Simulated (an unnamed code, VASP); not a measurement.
**Two plane-wave programs on CdSe**

```
CELL_PARAMETERS angstrom
0.00000 3.06780 3.06780
3.06780 0.00000 3.06780
3.06780 3.06780 0.00000
ATOMIC_POSITIONS crystal
Cd 0.00000 0.00000 0.00000
Se 0.75000 0.75000 0.75000
```

Alike in both runs: task single point; functional PBE0; k mesh 6 × 6 × 6; no spin polarisation.

|  | VASP | unnamed code |
| --- | --- | --- |
| version | VASP 6.6.1 | unnamed code |
| potentials or method | VASP PAW PBE potentials, release 64 (Cd, Se) | plane waves, PAW |
| plane-wave cutoff (eV) | 520 | 420 |
| occupations | gaussian, width 0.01 eV | fixed |
| valence electrons in the cell | 18 | 36 |

```tsv
	VASP	unnamed code	unnamed code less VASP
gap on the k mesh at the Fermi level (eV)	2.11	2.08	-0.027
pressure (GPa)	0.2	0.1	-0.14
```

VASP's potentials hold 18 valence electrons a cell and the unnamed code's 36, so a difference there can come from the potentials and not from the codes. The unnamed code's warnings: stress exchange threshold loose, stress scf threshold loose.

How long it took:

- unnamed code: 84 s of wall time on 2 threads of an Arm Neoverse V1, started by `dft run input.yaml --threads 2 --pin off --max-ram 2211MiB --backend cpu --events-out ev --progress --plain --runs-dir out`.

Each time is that of a single run on a shared host, so it is rough. A run may also have computed things that aren't shown. The unnamed code was a development build. These times show the scale of the cost.
